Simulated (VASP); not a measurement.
# Os (Im-3m) in VASP: notebook

Os is run at these levels: PBE; tasks: single point.

Everything below comes from runs of VASP 6.6.1. Logs are shortened: lines on timing, memory, paths and dates and some standing lists are left out, and cuts for length are marked.

**1. The cell of the first run**

Symmetry: Im-3m, No. 229, cubic system. The conventional cell has a = 3.091 Å, b = 3.091 Å, c = 3.091 Å, α = 90.00°, β = 90.00°, γ = 90.00°. Os (site symmetry m-3m) has 14 Os at 2.68 to 3.09 Å within 3.5 Å.

This isn't the form of Os at room conditions, which is hcp.

**2. Single point, PBE (14.77 Å³/atom)**

INCAR reads:

```
PREC = Accurate
ENCUT = 600
EDIFF = 1E-6
ISMEAR = 0
SIGMA = 0.05
LREAL = F
LASPH = T
NELM = 120
ALGO = Normal
ISIF = 2
LWAVE = F
LCHARG = T
GGA = PE
LELF = T
LVHAR = T
NBANDS = 10
GGA_COMPAT = F
```

KPOINTS reads:

```
Automatic mesh
0
Gamma
  20 20 20
```

POSCAR reads:

```
Os
1.0
   -1.5456319012      1.5456319012      1.5456319012
    1.5456319012     -1.5456319012      1.5456319012
    1.5456319012      1.5456319012     -1.5456319012
Os
1
Direct
    0.0000000000      0.0000000000      0.0000000000
```

Potentials or basis: VASP PAW PBE potentials, release 64 (Os).

On the command line:

```bash
$ cat potpaw_PBE.64/Os/POTCAR > POTCAR
$ mpirun -np 1 vasp_std > vasp.out
```

OUTCAR:

```text
PREC = Accurate
   ENCUT = 600
   EDIFF = 1E-6
   ISMEAR = 0
   LREAL = F
   LASPH = T
   NELM = 120
   ISIF = 2
   GGA = PE

 ion  position               nearest neighbor table
   1  0.000  0.000  0.000-

  LATTYP: Found a body centered cubic cell.
 ALAT       =     3.0912638024

  Lattice vectors:

 A1 = (  -1.5456319012,   1.5456319012,   1.5456319012)
 A2 = (   1.5456319012,  -1.5456319012,   1.5456319012)
 A3 = (   1.5456319012,   1.5456319012,  -1.5456319012)

Analysis of symmetry for initial positions (statically):
=====================================================================
 Subroutine PRICEL returns:
 Original cell was already a primitive cell.

 Routine SETGRP: Setting up the symmetry group for a
 body centered cubic supercell.

 Subroutine GETGRP returns: Found 48 space group operations
 (whereof 48 operations were pure point group operations)
 out of a pool of 48 trial point group operations.

The static configuration has the point symmetry O_h .

Analysis of symmetry for dynamics (positions and initial velocities):
=====================================================================
 Subroutine PRICEL returns:
 Original cell was already a primitive cell.

 Routine SETGRP: Setting up the symmetry group for a
 body centered cubic supercell.

 Subroutine GETGRP returns: Found 48 space group operations
 (whereof 48 operations were pure point group operations)
 out of a pool of 48 trial point group operations.

The dynamic configuration has the point symmetry O_h .

 Subroutine INISYM returns: Found 48 space group operations
 (whereof 48 operations are pure point group operations),
 and found     1 'primitive' translations

----------------------------------------------------------------------------------------

                                     Primitive cell

  volume of cell :      14.7699

  direct lattice vectors                    reciprocal lattice vectors
    -1.545631901  1.545631901  1.545631901     0.000000000  0.323492288  0.323492288
     1.545631901 -1.545631901  1.545631901     0.323492288  0.000000000  0.323492288
     1.545631901  1.545631901 -1.545631901     0.323492288  0.323492288  0.000000000

  length of vectors
     2.677112983  2.677112983  2.677112983     0.457487181  0.457487181  0.457487181

  position of ions in fractional coordinates (direct lattice)
     0.000000000  0.000000000  0.000000000

[... 79 lines left out ...]
   IBRION =     -1    ionic relax: 0-MD 1-quasi-New 2-CG
   NFREE  =      0    steps in history (QN), initial steepest desc. (CG)
   ISIF   =      2    stress and relaxation
   ISYM   =      2    0-nonsym 1-usesym 2-fastsym
   POTIM  = 0.5000    time-step for ionic-motion
   TEBEG  =    0.0;   TEEND  =   0.0 temperature during run
   PSTRESS=    0.0 pullay stress
   NELECT =       8.0000    total number of electrons
   NUPDOWN=      -1.0000    fix difference up-down
   EMIN   =  10.00;   EMAX   =-10.00  energy-range for DOS
   EFERMI =   0.00;   METHOD = LEGACY
   ISMEAR =     0;   SIGMA  =   0.05  broadening in eV -4-tet -1-fermi 0-gaus
   EFERMI_NEDOS =   21; number of points for ismear=-14 and -15
   IALGO  =     38    algorithm
   IMIX   =      4    mixing-type and parameters
     AMIX     =   0.40;   BMIX     =  1.00
     AMIX_MAG =   1.60;   BMIX_MAG =  1.00
  volume/ion in A,a.u.               =      14.77        99.67
  Fermi-wavevector in a.u.,A,eV,Ry     =   1.334480  2.521802 24.229759  1.780837
  Thomas-Fermi vector in A             =   2.463258
   LORBIT       =      0    0 simple, 1 ext, 2 COOP (PROOUT), +10 PAW based schemes
   GGA     = PE    functional components
   LHFCALC =     F    Hartree Fock is set to
   AEXX    =    0.0000 exact exchange contribution
   IVDW    =     0    specifies the selected vdW correction
   LEPSILON=     F    determine dielectric tensor
   LRPA    =     F    only Hartree local field effects (RPA)
 non-spin polarized calculation
 Gauss-broadening in eV      SIGMA  =   0.05
  energy-cutoff  :      600.00
  volume of cell :       14.77
 maximum number of plane-waves:       531
 NGX is ok and might be reduce to    24

 number of electron       8.0000001 magnetization

 Free energy of the ion-electron system (eV)
  ---------------------------------------------------
  ext. energy  EPLUGINS =         0.00000000
  ---------------------------------------------------
  free energy    TOTEN  =       -10.36214690 eV

  energy without entropy =      -10.36020845  energy(sigma->0) =      -10.36117767

 E-fermi :   8.9113     XC(G=0): -13.7321

 val. band max:        8.9084220221   @ k =   0.4500   0.0000   0.0000
 cond. band min:       8.9131734803   @ k =   0.3000   0.2000   0.0500
 fundamental gap:      0.0047514583
 Fermi energy:         8.9113008378

 k-point     1 :       0.0000    0.0000    0.0000
  band No.  band energies     occupation
      1      -1.7843      2.00000
      2       5.6861      2.00000
      3       5.6861      2.00000
      4       5.6861      2.00000
      5       8.8730      1.72194
      6       8.8730      1.72192
      7      25.1438      0.00000
      8      25.1438      0.00000
      9      25.1438      0.00000
     10      36.7337      0.00000
[... 287 lines left out ...]
 k-point    24 :       0.2500    0.1000    0.0000
  band No.  band energies     occupation
      1       1.4325      2.00000
      2       4.3408      2.00000
      3       5.2572      2.00000
      4       8.2381      2.00000
      5       9.3266      0.00000
      6       9.7652      0.00000
      7      22.7559      0.00000
      8      24.2314      0.00000
      9      28.6037      0.00000
     10      30.0269      0.00000

 [... further k-points ...]

------------------------ aborting loop because EDIFF is reached ----------------------------------------

  FORCE on cell =-STRESS in cart. coord.  units (eV):
  Direction    XX          YY          ZZ          XY          YZ          ZX
  --------------------------------------------------------------------------------------
  -------------------------------------------------------------------------------------
  Total        0.0194829      0.0194829      0.0194829      0.0000000      0.0000000      0.0000000
  in kB        2.1134162      2.1134162      2.1134162      0.0000000      0.0000000      0.0000000
  external PRESSURE =       2.1134162 kB  Pullay stress =       0.0000000 kB

 VOLUME and BASIS-vectors are now :
 -----------------------------------------------------------------------------
  energy-cutoff  :      600.00
  volume of cell :       14.77
      direct lattice vectors                 reciprocal lattice vectors
    -1.545631901  1.545631901  1.545631901     0.000000000  0.323492288  0.323492288
     1.545631901 -1.545631901  1.545631901     0.323492288  0.000000000  0.323492288
     1.545631901  1.545631901 -1.545631901     0.323492288  0.323492288  0.000000000

 POSITION                                       TOTAL-FORCE (eV/Angst)
 -----------------------------------------------------------------------------------
      0.00000      0.00000      0.00000        -0.000000     -0.000000     -0.000000
 -----------------------------------------------------------------------------------
    total drift:                                0.000000      0.000000     -0.000000

  FREE ENERGIE OF THE ION-ELECTRON SYSTEM (eV)
  ---------------------------------------------------
  free  energy   TOTEN  =       -10.3621468966 eV

  energy  without entropy=      -10.3602084495  energy(sigma->0) =      -10.36117767
```

stdout:

```text
POSCAR found type information on POSCAR Os
 POSCAR found :  1 types and       1 ions
 scaLAPACK will be used
 LDA part: xc-table for (Slater+PW92), standard interpolation
 POSCAR, INCAR and KPOINTS ok, starting setup
 FFT: planning ... GRIDC
 FFT: planning ... GRID_SOFT
 FFT: planning ... GRID
 WAVECAR not read
 entering main loop
```

It took 18 s on 1 thread of Intel Xeon (Emerald Rapids), shared host; peak memory 0.18 GiB.

What came out:

- Free energy: -10.3621 eV
- Pressure: 0.2 GPa
- Band gap on the k mesh: zero (bands 4 and 5 overlap by 4.42 eV)

Caveat: spin-orbit coupling is left out, which moves the levels of the heavy elements.

**3. Single point, PBE (14.78 Å³/atom)**

INCAR reads:

```
SYSTEM = Os
ALGO     = Normal         ! electronic algorithm
EDIFF    = 1E-6           ! SCF threshold, eV
ENCUT    = 600            ! plane-wave cutoff, eV
GGA      = PE             ! functional
GGA_COMPAT= .False.      
ISIF     = 2              ! what is computed and relaxed
ISMEAR   = 0              ! smearing method
LASPH    = .True.         ! aspherical terms in the spheres
LCHARG   = .True.         ! write CHGCAR
LELF     = .True.         ! ELF
LREAL    = .False.        ! projectors in reciprocal space
LVHAR    = .True.       
LWAVE    = .False.        ! write WAVECAR
NBANDS   = 10             ! bands
NELM     = 120            ! most SCF steps
PREC     = Accurate       ! precision mode
SIGMA    = 0.05           ! smearing width, eV
```

KPOINTS reads:

```
k-points
0
Gamma
  20 20 20
  0 0 0
```

POSCAR reads:

```
Os
1.0
   -1.5458990755      1.5458990755      1.5458990755
    1.5458990755     -1.5458990755      1.5458990755
    1.5458990755      1.5458990755     -1.5458990755
Os
1
Direct
    0.0000000000      0.0000000000      0.0000000000
```

Potentials or basis: VASP PAW PBE potentials, release 64 (Os).

On the command line:

```bash
$ cat potpaw_PBE.64/Os/POTCAR > POTCAR
$ mpirun -np 1 vasp_std > vasp.out
```

It took 27 s on 1 thread of Intel Xeon (Emerald Rapids), shared host; peak memory 0.18 GiB.

It converged, with:

```yaml
Free_energy: -10.3622 eV
Pressure: 0.0 GPa
Band_gap_on_the_k_mesh: zero (bands 4 and 5 overlap by 4.41 eV)
```

Levels at points of the mesh, in eV from the Fermi level:
| k point | band 1 | band 2 | band 3 | band 4 | band 5 | band 6 | band 7 | band 8 | band 9 |
| --- | --- | --- | --- | --- | --- | --- | --- | --- | --- |
| (0.00, 0.00, 0.00) | -10.69 | -3.22 | -3.22 | -3.22 | -0.04 | -0.04 | 16.23 | 16.23 | 16.23 |
| (0.50, 0.00, 0.00) | -7.50 | -5.22 | -0.18 | -0.17 | 0.57 | 3.16 | 8.75 | 12.47 | 16.85 |
| (0.50, 0.50, 0.50) | -7.08 | -7.08 | 2.36 | 2.36 | 2.36 | 7.81 | 7.81 | 7.81 | 15.07 |

Caveat: spin-orbit coupling is left out, which moves the levels of the heavy elements.
